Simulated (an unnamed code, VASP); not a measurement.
# ZnSiP2: VASP beside the unnamed code

INCAR

```
SYSTEM = ZnSiP2
  PREC = Accurate
  ENCUT = 500
  EDIFF = 1E-6
  ISMEAR = -1
  SIGMA = 0.05
  LREAL = .False.
  LASPH = .True.
  NELM = 120
  ALGO = Normal
  ISIF = 2
  LWAVE = .False.
  LCHARG = .False.
  GGA = CA
  NBANDS = 36
  GGA_COMPAT = .False.
```

Contents of KPOINTS:

```
regular mesh
0
Gamma
  7 7 7
  0 0 0
```

File POSCAR:

```
ZnSiP2
1.0
   -2.6867032364      2.6867032364      5.2300306318
    2.6867032364     -2.6867032364      5.2300306318
    2.6867032364      2.6867032364     -5.2300306318
Zn P Si
2 4 2
Direct
    0.7500000000      0.2500000000      0.5000000000
    0.0000000000      0.0000000000      0.0000000000
    0.1423012000      0.6250000000      0.0173012000
    0.6076988000      0.1250000000      0.9826988000
    0.8750000000      0.8576988000      0.4826988000
    0.3750000000      0.3923012000      0.5173012000
    0.2500000000      0.7500000000      0.5000000000
    0.5000000000      0.5000000000      0.0000000000
```

The input input.yaml:

```yaml
crystal:
  lattice:
    - [-2.6867032364, 2.6867032364, 5.2300306318]
    - [2.6867032364, -2.6867032364, 5.2300306318]
    - [2.6867032364, 2.6867032364, -5.2300306318]
  atoms:
    - { symbol: Zn, position: [0.75, 0.25, 0.5] }
    - { symbol: Zn, position: [0.0, 0.0, 0.0] }
    - { symbol: P, position: [0.1423012, 0.625, 0.0173012] }
    - { symbol: P, position: [0.6076988, 0.125, 0.9826988] }
    - { symbol: P, position: [0.875, 0.8576988, 0.4826988] }
    - { symbol: P, position: [0.375, 0.3923012, 0.5173012] }
    - { symbol: Si, position: [0.25, 0.75, 0.5] }
    - { symbol: Si, position: [0.5, 0.5, 0.0] }
kpoints:
  mp_grid: { grid: [7, 7, 7] }
  band_path:
    path:
      - [0.0, 0.0, 0.0]
      - [0.0, 0.0, 0.5]
      - [-0.1319474302, 0.1319474302, 0.5]
      - [-0.3159737151, 0.3159737151, 0.3159737151]
      - [0.0, 0.0, 0.0]
      - [0.5, 0.5, -0.5]
      - [0.3159737151, 0.6840262849, -0.3159737151]
      - [0.0, 0.5, 0.0]
    npoints: 12
scf:
  occupations: { method: fermi_dirac, width: 0.05 }
hamiltonian:
  xc: lda
  pseudopotentials: { kind: all_electron, lapw: { basis_error: 0.002 } }
output:
  forces: true
  stress: true
  eigenvalues: true
```

Alike in both runs: functional LDA; k mesh 7 × 7 × 7; occupations fermi-dirac, width 0.05 eV; no spin polarisation.

```csv
,VASP,unnamed code
version,VASP 6.6.1,unnamed code
potentials or method,"VASP PAW LDA potentials, release 64 (Zn, P, Si), cutoff 500 eV","all-electron LAPW, scalar-relativistic"
task,single point,band structure
```

```tsv
	VASP	unnamed code	unnamed code less VASP
gap on the k mesh at the Fermi level (eV)	1.19	1.19	0.000
least direct gap on the mesh (eV)	1.19	1.19	0.000
pressure (GPa)	-2.7	-2.8	-0.12
traceless stress, the component that is largest in VASP (GPa)	0.12	0.13	+0.008
rms of the force components (eV/Å)	0.077	0.090	+0.0125
```

LDA's correlation is that of Perdew and Zunger in VASP and of Perdew and Wang (1992) in the unnamed code. Atom by atom the forces differ by 0.013 eV/Å (rms over components). The unnamed code ran all-electron here, and VASP with PAW potentials.

Run times:

|  | VASP | unnamed code |
| --- | --- | --- |
| wall time | not given | 84 s |
| run on | 1 core | 4 threads |
| processor | Intel Xeon 6975P-C (Granite Rapids) | Arm Neoverse V1 |
| launch command | `mpirun -np 1 vasp_std > vasp.out` | `dft run input.yaml --threads 4 --pin off --max-ram 12288MiB --backend cpu --events-out ev --progress --plain --runs-dir out` |

Each time is that of a single run on a host shared with other jobs, which can slow it. A time includes anything else that the run computed. The unnamed code was a development build. These times show the scale of the cost.
